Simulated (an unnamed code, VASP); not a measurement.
**One calculation of Cu, two programs**

File INCAR:

```
PREC     = Accurate       # precision mode
ENCUT    = 520            # plane-wave cutoff, eV
EDIFF    = 1E-7           # SCF threshold, eV
ISMEAR   = 0              # smearing method
SIGMA    = 0.15           # smearing width, eV
LREAL    = F              # projectors in reciprocal space
LASPH    = T              # aspherical terms in the spheres
NELM     = 60             # most SCF steps
ALGO     = Normal         # electronic algorithm
ISIF     = 2              # what is computed and relaxed
LWAVE    = F              # write WAVECAR
LCHARG   = T              # write CHGCAR
GGA      = PS             # functional
LELF     = T              # ELF
LVHAR    = T            
NBANDS   = 12             # bands
```

File KPOINTS:

```
Automatic mesh
0
Gamma
  24 24 24
```

POSCAR

```
Cu
1.0
    0.0000000000      1.9207024893      1.4103718379
    1.9207024893      0.0000000000      1.4103718379
    1.9207024893      1.9207024893      0.0000000000
Cu
1
Direct
    0.0000000000      0.0000000000      0.0000000000
```

Input for the unnamed code:

```yaml
crystal:
  lattice:
    - [0.0, 1.9207024893, 1.4103718379]
    - [1.9207024893, 0.0, 1.4103718379]
    - [1.9207024893, 1.9207024893, 0.0]
  atoms:
    - { symbol: Cu, position: [0.0, 0.0, 0.0] }
basis:
  ecutwfc: 520.0
kpoints:
  mp_grid: { grid: [24, 24, 24] }
hamiltonian:
  xc: pbesol
  pseudopotentials: { kind: paw, paw: { folder: soft_1 } }
scf:
  occupations: { method: gaussian, width: 0.15 }
output:
  forces: true
  stress: true
  eigenvalues: true
```

Alike in both runs: task single point; functional PBEsol; k mesh 24 × 24 × 24; occupations gaussian, width 0.15 eV; no spin polarisation.

|  | VASP | unnamed code |
| --- | --- | --- |
| version | VASP 6.6.1 | unnamed code |
| potentials or method | VASP PAW PBE potentials, release 64 (Cu) | scalar-relativistic, plane waves, PAW |
| plane-wave cutoff (eV) | 520 | 520 |
| valence electrons in the cell | 11 | 19 |

```tsv
	VASP	unnamed code	unnamed code less VASP
gap on the k mesh at the Fermi level (eV)	none	none	-
pressure (GPa)	18.8	18.0	-0.80
traceless stress, the component that is largest in VASP (GPa)	0.36	0.36	0.000
```

VASP's potentials were made for PBE, not for PBEsol, and the unnamed code warns of the same on its side. A gap of «none» marks a metal or a gap that the smearing closes. VASP's potentials hold 11 valence electrons a cell and the unnamed code's 19, so a difference there can come from the potentials and not from the codes.

How long it took:

- unnamed code: 24 s of wall time on 1 thread of an Arm Neoverse N1, started by `dft run input.yaml --threads 1 --pin off --max-ram 2048MiB --backend cpu --events-out ev --progress --plain --runs-dir out`.

Each run was timed once on a host shared with other jobs, which can slow it. A time includes anything else that the run computed. The unnamed code was a development build. These times show the scale of the cost.
